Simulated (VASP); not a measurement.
# Si6PO16 (a cell with a defect) in VASP: a series of runs, part 2 of 2

VASP 6.6.1.

## 3. Single point, PBE

Contents of INCAR:

```
SYSTEM = Si6PO16
  ALGO = Normal
  EDIFF = 1E-6
  ENCUT = 520
  GGA = PE
  GGA_COMPAT = .FALSE.
  ISIF = 2
  ISMEAR = -1
  LASPH = .TRUE.
  LCHARG = .TRUE.
  LELF = .TRUE.
  LREAL = .FALSE.
  LVHAR = .TRUE.
  LWAVE = .FALSE.
  NBANDS = 80
  NELECT = 126.0
  NELM = 120
  PREC = Accurate
  SIGMA = 0.01
```

Contents of KPOINTS:

```
k-points
0
G
  1 1 1
  0 0 0
```

Contents of POSCAR:

```
Si6PO16
1.0
    0.0000000000      5.0813926894      7.0944098913
    5.0813926894      0.0000000000      7.0944098913
    5.0813926894      5.0813926894      0.0000000000
Si P O
6 1 16
Direct
    0.2535340878      0.2272847674      0.4928819288
    0.7415176603      0.7757916072      0.9754650771
    0.6013003089      0.1890339515      0.6013749470
    0.4114634026      0.8127657727      0.3798750420
    0.8851796119      0.3612244934      0.8912892094
    0.0184427403     -0.0075720858      0.2600410188
    0.0984645247      0.6380020674      0.1243478164
    0.0371247707      0.3006474389      0.6578047631
    0.5219501185      0.8248929431      0.1324288361
    0.4700142123      0.4469375642      0.5873147906
    1.0512751261      0.7890189099      0.2400110242
    0.4132268779      0.2037338963      0.5811548032
    0.8685331610      0.7168953576      1.1437519934
    0.1835810865      0.8797305821      0.4046247173
    0.6743838398      0.3959369126      0.9509846333
    0.0508530922      0.1472152859      0.0532540174
    0.5672849705      0.5584298624      0.5033307676
    0.3759617196     -0.0049807156      0.4490559588
    0.8702248100      0.5715393819      0.8804932081
    0.2141185672      0.6441446309      0.9087152798
    0.7899593702      0.1226225043      0.4027460676
    0.1999017684      0.4129586934      0.2751213185
    0.6902890029      0.9957038555      0.8060158575
```

Potentials or basis: VASP PAW PBE potentials, release 64 (Si, P, O).

Started as:

```sh
$ cat potpaw_PBE.64/Si/POTCAR potpaw_PBE.64/P/POTCAR potpaw_PBE.64/O/POTCAR > POTCAR
$ mpirun -np 1 vasp_gam > vasp.out
```

OUTCAR:

```text
SYSTEM = Si6PO16
   EDIFF = 1E-6
   ENCUT = 520
   GGA = PE
   ISIF = 2
   ISMEAR = -1
   LASPH = .TRUE.
   LREAL = .FALSE.
   NELECT = 126.0
   NELM = 120
   PREC = Accurate

 ion  position               nearest neighbor table
   1  0.254  0.227  0.493-   8 1.60  12 1.62  18 1.65  22 1.68
   2  0.742  0.776  0.975-  19 1.62   9 1.63  23 1.66  13 1.67   7 3.00   4 3.08
   3  0.601  0.189  0.601-  21 1.60  12 1.62  23 1.67  10 1.70
   4  0.411  0.813  0.380-  14 1.61   9 1.63  18 1.66  17 1.72   6 3.03   2 3.08
   5  0.885  0.361  0.891-  15 1.54   8 1.68  16 1.72  19 1.72   6 3.05
   6  0.018  0.992  0.260-  21 1.61  16 1.62  14 1.63  11 1.66   4 3.03   5 3.05
   7  0.098  0.638  0.124-  20 1.46  11 1.58  13 1.59  22 1.60   2 3.00
   8  0.037  0.301  0.658-   1 1.60   5 1.68
   9  0.522  0.825  0.132-   2 1.63   4 1.63
  10  0.470  0.447  0.587-  17 1.49   3 1.70
  11  0.051  0.789  0.240-   7 1.58   6 1.66
  12  0.413  0.204  0.581-   1 1.62   3 1.62
  13  0.869  0.717  0.144-   7 1.59   2 1.67
  14  0.184  0.880  0.405-   4 1.61   6 1.63
  15  0.674  0.396  0.951-   5 1.54
  16  0.051  0.147  0.053-   6 1.62   5 1.72
  17  0.567  0.558  0.503-  10 1.49   4 1.72
  18  0.376  0.995  0.449-   1 1.65   4 1.66
  19  0.870  0.572  0.880-   2 1.62   5 1.72
  20  0.214  0.644  0.909-   7 1.46
  21  0.790  0.123  0.403-   3 1.60   6 1.61
  22  0.200  0.413  0.275-   7 1.60   1 1.68
  23  0.690  0.996  0.806-   2 1.66   3 1.67

  LATTYP: Found a body centered tetragonal cell.
 ALAT       =     7.1861744571
 C/A-ratio  =     1.9744608021

  Lattice vectors:

 A1 = (  -5.0813926894,   0.0000000000,   7.0944098913)
 A2 = (   5.0813926894,   0.0000000000,   7.0944098913)
 A3 = (   0.0000000000,   5.0813926894,  -7.0944098913)

Analysis of symmetry for initial positions (statically):
=====================================================================
 Subroutine PRICEL returns:
 Original cell was already a primitive cell.

 Routine SETGRP: Setting up the symmetry group for a
 body centered tetragonal supercell.

 Subroutine GETGRP returns: Found  1 space group operations
 (whereof  1 operations were pure point group operations)
 out of a pool of 16 trial point group operations.

The static configuration has the point symmetry C_1 .

Analysis of symmetry for dynamics (positions and initial velocities):
=====================================================================
 Subroutine PRICEL returns:
 Original cell was already a primitive cell.

 Routine SETGRP: Setting up the symmetry group for a
 body centered tetragonal supercell.

 Subroutine GETGRP returns: Found  1 space group operations
 (whereof  1 operations were pure point group operations)
 out of a pool of 16 trial point group operations.

The dynamic configuration has the point symmetry C_1 .

 Subroutine INISYM returns: Found  1 space group operations
 (whereof  1 operations are pure point group operations),
 and found     1 'primitive' translations

----------------------------------------------------------------------------------------

                                     Primitive cell

  volume of cell :     366.3632

  direct lattice vectors                    reciprocal lattice vectors
     0.000000000  5.081392689  7.094409891    -0.098398221  0.098398221  0.070478025
     5.081392689  0.000000000  7.094409891     0.098398221 -0.098398221  0.070478025
[... 83 lines left out ...]
            Coordinates               Weight
  0.000000  0.000000  0.000000      1.000000
   k-points           NKPTS =      1   k-points in BZ     NKDIM =      1   number of bands    NBANDS=     80
   number of dos      NEDOS =    301   number of ions     NIONS =     23
   total plane-waves  NPLWV = 264600
   dimension x,y,z NGX =    70 NGY =   70 NGZ =   54
   dimension x,y,z NGXF=   140 NGYF=  140 NGZF=  108
   ions per type =               6   1  16
   NGX,Y,Z   is equivalent  to a cutoff of  13.34, 13.34, 12.49 a.u.
   NGXF,Y,Z  is equivalent  to a cutoff of  26.67, 26.67, 24.98 a.u.
 SYSTEM =  Si6PO16
   PREC   = accura    normal or accurate (medium, high low for compatibility)
   ISTART =      0    job   : 0-new  1-cont  2-samecut
   ICHARG =      2    charge: 1-file 2-atom 10-const
   ISPIN  =      1    spin polarized calculation?
   LNONCOLLINEAR =      F non collinear calculations
   LSORBIT =      F    spin-orbit coupling
   LASPH  =      T    aspherical Exc in radial PAW
   ENCUT  =  520.0 eV  38.22 Ry    6.18 a.u.  16.23 16.23 13.36*2*pi/ulx,y,z
   NELM   =    120;   NELMIN=  2; NELMDL= -5     # of ELM steps
   EDIFF  = 0.1E-05   stopping-criterion for ELM
   LREAL  =      F    real-space projection
   EDIFFG = 0.1E-04   stopping-criterion for IOM
   NSW    =      0    number of steps for IOM
   IBRION =     -1    ionic relax: 0-MD 1-quasi-New 2-CG
   NFREE  =      0    steps in history (QN), initial steepest desc. (CG)
   ISIF   =      2    stress and relaxation
   ISYM   =      2    0-nonsym 1-usesym 2-fastsym
   POTIM  = 0.5000    time-step for ionic-motion
   TEBEG  =    0.0;   TEEND  =   0.0 temperature during run
   PSTRESS=    0.0 pullay stress
   NELECT =     126.0000    total number of electrons
   NUPDOWN=      -1.0000    fix difference up-down
   EMIN   =  10.00;   EMAX   =-10.00  energy-range for DOS
   EFERMI =   0.00;   METHOD = LEGACY
   ISMEAR =    -1;   SIGMA  =   0.01  broadening in eV -4-tet -1-fermi 0-gaus
   EFERMI_NEDOS =   21; number of points for ismear=-14 and -15
   IALGO  =     38    algorithm
   IMIX   =      4    mixing-type and parameters
     AMIX     =   0.40;   BMIX     =  1.00
     AMIX_MAG =   1.60;   BMIX_MAG =  1.00
  volume/ion in A,a.u.               =      15.93       107.49
  Fermi-wavevector in a.u.,A,eV,Ry     =   1.146994  2.167504 17.899755  1.315595
  Thomas-Fermi vector in A             =   2.283676
   LORBIT       =      0    0 simple, 1 ext, 2 COOP (PROOUT), +10 PAW based schemes
   GGA     = PE    functional components
   LHFCALC =     F    Hartree Fock is set to
   AEXX    =    0.0000 exact exchange contribution
   IVDW    =     0    specifies the selected vdW correction
   LEPSILON=     F    determine dielectric tensor
   LRPA    =     F    only Hartree local field effects (RPA)
 non-spin polarized calculation
  energy-cutoff  :      520.00
  volume of cell :      366.36
 maximum number of plane-waves:      4932
 NGX is ok and might be reduce to    70

 number of electron     126.0000001 magnetization

 Free energy of the ion-electron system (eV)
  ---------------------------------------------------
  ext. energy  EPLUGINS =         0.00000000
  ---------------------------------------------------
  free energy    TOTEN  =      -169.10696560 eV

  energy without entropy =     -169.10696560  energy(sigma->0) =     -169.10696560

 E-fermi :   1.4954     XC(G=0):  -7.9744

 val. band max:        1.1815399916   @ k =   0.0000   0.0000   0.0000
 cond. band min:       3.3272169532   @ k =   0.0000   0.0000   0.0000
 fundamental gap:      2.1456769616
 Fermi energy:         1.4954490608

 k-point     1 :       0.0000    0.0000    0.0000
  band No.  band energies     occupation
      1     -21.3142      2.00000
      2     -21.0632      2.00000
      3     -19.8721      2.00000
      4     -19.8023      2.00000
      5     -19.7456      2.00000
      6     -19.4636      2.00000
[... 67 lines left out ...]
     74       8.3045      0.00000
     75       8.4022      0.00000
 [bands above 75 left out]

------------------------ aborting loop because EDIFF is reached ----------------------------------------

  FORCE on cell =-STRESS in cart. coord.  units (eV):
  Direction    XX          YY          ZZ          XY          YZ          ZX
  --------------------------------------------------------------------------------------
  -------------------------------------------------------------------------------------
  Total        1.4561253     -0.2999857     -2.3956649      4.9658915     11.8984638     -9.3324844
  in kB        6.3679190     -1.3118960    -10.4767084     21.7168094     52.0342966    -40.8127693
  external PRESSURE =      -1.8068951 kB  Pullay stress =       0.0000000 kB

 VOLUME and BASIS-vectors are now :
 -----------------------------------------------------------------------------
  energy-cutoff  :      520.00
  volume of cell :      366.36
      direct lattice vectors                 reciprocal lattice vectors
     0.000000000  5.081392689  7.094409891    -0.098398221  0.098398221  0.070478025
     5.081392689  0.000000000  7.094409891     0.098398221 -0.098398221  0.070478025
     5.081392689  5.081392689  0.000000000     0.098398221  0.098398221 -0.070478025

 POSITION                                       TOTAL-FORCE (eV/Angst)
 -----------------------------------------------------------------------------------
      3.65945      3.79283      3.41113        -0.006594     -0.043405      0.007835
      8.89882      8.72466     10.76441        -0.005071     -0.009857      0.016481
      4.01638      6.11127      5.60696        -0.026509      0.038027     -0.021153
      6.06028      4.02110      8.68518         0.011032     -0.032614     -0.002046
      6.36451      9.02694      8.84250        -0.042725      0.038247      0.126582
      6.36429      1.41509      7.17153        -0.013731      0.020609     -0.055561
[... 15 lines left out ...]
      3.49640      2.41378      4.34788         0.026843     -0.076273      0.082076
      9.15525      7.60331     11.96112        -0.019936     -0.028406      0.005662
 -----------------------------------------------------------------------------------
    total drift:                                0.000603     -0.000624      0.000584

  FREE ENERGIE OF THE ION-ELECTRON SYSTEM (eV)
  ---------------------------------------------------
  free  energy   TOTEN  =      -169.1069656018 eV

  energy  without entropy=     -169.1069656018  energy(sigma->0) =     -169.10696560
```

Run time: 87 s. Hardware: 1 thread of Intel Xeon (Emerald Rapids), shared host; peak memory 0.56 GiB.

What came out:

```
Free energy   : -169.1070 eV
Largest force : 0.139 eV/Å
```

Forces on the atoms (eV/Å):
```
Si  -0.007 -0.043  0.008
Si  -0.005 -0.010  0.016
Si  -0.027  0.038 -0.021
Si   0.011 -0.033 -0.002
Si  -0.043  0.038  0.127
Si  -0.014  0.021 -0.056
P    0.052  0.047 -0.006
O    0.061  0.008 -0.005
O    0.000  0.007 -0.013
O    0.002 -0.012 -0.108
O   -0.104 -0.031 -0.024
O    0.020 -0.020  0.011
O   -0.026  0.072  0.055
O   -0.008 -0.009 -0.009
O    0.038 -0.045 -0.109
O   -0.004 -0.036  0.017
O    0.014 -0.002  0.098
O   -0.018  0.073  0.024
O   -0.019  0.017 -0.029
O    0.077  0.022 -0.052
O   -0.009  0.003 -0.011
O    0.027 -0.076  0.082
O   -0.020 -0.028  0.006
```

Caveat: the k points lie up to 0.98 Å⁻¹ apart, too coarse for converged energies, forces and pressures; the cell carries a net charge on a neutralising background, which shifts energy and pressure; the cell is charged against a uniform background, so pressure and absolute levels hang on convention.

## 4. Single point, LDA

Contents of INCAR:

```
PREC     = Accurate       # precision mode
ENCUT    = 520            # plane-wave cutoff, eV
EDIFF    = 1E-6           # SCF threshold, eV
ISMEAR   = -1             # smearing method
SIGMA    = 0.01           # smearing width, eV
LREAL    = F              # projectors in reciprocal space
LASPH    = T              # aspherical terms in the spheres
NELM     = 120            # most SCF steps
ALGO     = Normal         # electronic algorithm
ISIF     = 2              # what is computed and relaxed
LWAVE    = F              # write WAVECAR
LCHARG   = F              # write CHGCAR
GGA      = CA             # functional
NBANDS   = 80             # bands
NELECT   = 128.0        
GGA_COMPAT= F
```

Contents of KPOINTS:

```
Automatic mesh
0
Gamma
  1 1 1
  0.25 0.25 0.25
```

Contents of POSCAR:

```
Si6PO16
1.0
    0.0000000000      5.0813926894      7.0944098913
    5.0813926894      0.0000000000      7.0944098913
    5.0813926894      5.0813926894      0.0000000000
Si P O
6 1 16
Direct
    0.2584345573      0.2471757130      0.4501915231
    0.7447848676      0.7462934123      0.9653386368
    0.5918285748      0.1504851256      0.6129836903
    0.4054221471      0.8535258749      0.3612252047
    0.9314022437      0.3061160990      0.8978634013
    0.0066392283     -0.0024187002      0.3015808683
    0.0619700598      0.6955285874      0.1367137820
    0.1104420166      0.2646012458      0.6775429969
    0.5188136022      0.8213546518      0.1135735713
    0.4264568362      0.3160194541      0.7493399157
    0.9539099173      0.8539355358      0.2797154019
    0.4887355023      0.1597857754      0.4517131230
    0.8707404152      0.7516988506      1.0826389345
    0.2089478378      0.8391509390      0.4094246484
    0.7481729886      0.3074548229      0.9163316912
    0.0710232875      0.1169992081      0.0808517132
    0.5599725554      0.7122508576      0.5095746908
    0.2722906285      0.1110505382      0.3378088003
    0.8824115531      0.5121813461      0.9365523681
    0.2183014547      0.7045781538      0.9568325103
    0.7942564028      0.1532961529      0.4476953341
    0.1417845593      0.4834428930      0.2994249949
    0.7236346275      0.8998211446      0.7395613366
```

Potentials or basis: VASP PAW LDA potentials, release 64 (Si, P, O).

Started as:

```sh
$ cat potpaw_LDA.64/Si/POTCAR potpaw_LDA.64/P/POTCAR potpaw_LDA.64/O/POTCAR > POTCAR
$ mpirun -np 1 vasp_std > vasp.out
```

Run time: 9.1 min. Hardware: 1 thread of Intel Xeon (Emerald Rapids), shared host; peak memory 0.46 GiB.

It converged, with:

| Property | Result |
| --- | --- |
| Free energy | -184.7217 eV |
| Largest force | 0.931 eV/Å |

Forces on the atoms (eV/Å):
```
Si   0.005 -0.066  0.011
Si   0.003  0.053  0.020
Si  -0.198 -0.015  0.010
Si  -0.029 -0.167  0.004
Si  -0.029  0.124  0.171
Si   0.010  0.023 -0.061
P    0.034 -0.016 -0.026
O    0.028 -0.043  0.023
O    0.126  0.299  0.192
O   -0.448  0.025 -0.044
O   -0.438  0.012  0.239
O    0.361  0.060 -0.138
O   -0.184  0.288  0.151
O    0.027 -0.320  0.391
O   -0.017  0.288  0.360
O    0.162 -0.177 -0.264
O   -0.017 -0.455  0.021
O    0.016  0.362 -0.029
O    0.040 -0.163 -0.126
O    0.564  0.069 -0.737
O   -0.296  0.046 -0.381
O   -0.001 -0.222  0.209
O    0.281 -0.004  0.006
```

Levels at points of the mesh, in eV from the Fermi level:
```
           k point  band 60  band 61  band 62  band 63  band 64  band 65  band 66  band 67  band 68  band 69
(0.25, 0.25, 0.25)    -0.54    -0.52    -0.46    -0.38    -0.27     3.80     5.75     5.92     6.37     6.51
```

Caveat: the cell carries a net charge on a neutralising background, which shifts energy and pressure; the cell is charged against a uniform background, so pressure and absolute levels hang on convention.
